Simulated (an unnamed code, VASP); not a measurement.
ZnS: VASP beside the unnamed code

The input POSCAR:

```
ZnS
1.0
    3.8067217473      0.0000000000      0.0000000000
   -1.9033608736      3.2967177383      0.0000000000
    0.0000000000      0.0000000000      6.2457351521
Zn S
2 2
Direct
    0.3333333333      0.6666666667      0.0774372356
    0.6666666667      0.3333333333      0.5053880710
    0.3333333333      0.6666666667      0.3796119290
    0.6666666667      0.3333333333      0.8796119290
```

The input INCAR.step1:

```
SYSTEM = ZnS
PREC = Accurate
ENCUT = 520
ISMEAR = 0
SIGMA = 0.05
LREAL = .FALSE.
LASPH = .TRUE.
NELM = 60
NBANDS = 26
GGA = PE
ALGO = Normal
EDIFF = 1E-4
LWAVE = .TRUE.
LCHARG = .FALSE.
```

The input INCAR.step2:

```
SYSTEM = ZnS
PREC = Accurate
ENCUT = 520
EDIFF = 1E-6
ISMEAR = 0
SIGMA = 0.05
LREAL = .FALSE.
LASPH = .TRUE.
NELM = 60
ALGO = Normal
ISIF = 2
LWAVE = .FALSE.
LCHARG = .FALSE.
METAGGA = R2SCAN
LMIXTAU = .TRUE.
NBANDS = 26
ISTART = 1
```

KPOINTS

```
regular mesh
0
G
  6 6 4
  0 0 0
```

Input for the unnamed code:

```yaml
crystal:
  lattice:
    - [3.8067217473, 0.0, 0.0]
    - [-1.9033608736, 3.2967177383, 0.0]
    - [0.0, 0.0, 6.2457351521]
  atoms:
    - { symbol: Zn, position: [0.3333333333, 0.6666666667, 0.0774372356] }
    - { symbol: Zn, position: [0.6666666667, 0.3333333333, 0.505388071] }
    - { symbol: S, position: [0.3333333333, 0.6666666667, 0.379611929] }
    - { symbol: S, position: [0.6666666667, 0.3333333333, 0.879611929] }
basis:
  ecutwfc: 500
kpoints:
  mp_grid: { grid: [6, 6, 4] }
hamiltonian:
  xc: r2scan
scf:
  occupations: { method: gaussian, width: 0.05 }
output:
  forces: true
  stress: true
  eigenvalues: true
```

Alike in both runs: task single point; functional r2SCAN; k mesh 6 × 6 × 4; occupations gaussian, width 0.05 eV; no spin polarisation.

|  | VASP | unnamed code |
| --- | --- | --- |
| version | VASP 6.6.1 | unnamed code |
| potentials or method | VASP PAW PBE potentials, release 64 (Zn, S) | scalar-relativistic, plane waves, PAW |
| plane-wave cutoff (eV) | 520 | 500 |
| valence electrons in the cell | 36 | 36 |

```tsv
	VASP	unnamed code	unnamed code less VASP
gap on the k mesh at the Fermi level (eV)	2.06	2.08	+0.014
least direct gap on the mesh (eV)	2.06	2.08	+0.014
pressure (GPa)	6.4	6.1	-0.25
traceless stress, the component that is largest in VASP (GPa)	16.23	15.93	-0.299
rms of the force components (eV/Å)	3.260	3.199	-0.0608
```

VASP's potentials were made for PBE, not for r2SCAN. Atom by atom the forces differ by 0.061 eV/Å (rms over components).

Run times:

|  | VASP | unnamed code |
| --- | --- | --- |
| wall time | not given | 6.2 s |
| run on | 1 core | 2 threads |
| processor | Intel Xeon 6975P-C (Granite Rapids) | Arm Neoverse V2 |
| launch command | `mpirun -np 1 vasp_std > vasp.out` | `dft run input.yaml --threads 2 --pin off --max-ram 5120MiB --backend cpu --events-out ev --progress --plain --runs-dir out` |

Each run was timed once on a shared host, so it is rough. A time includes anything else that the run computed. The unnamed code was a development build.
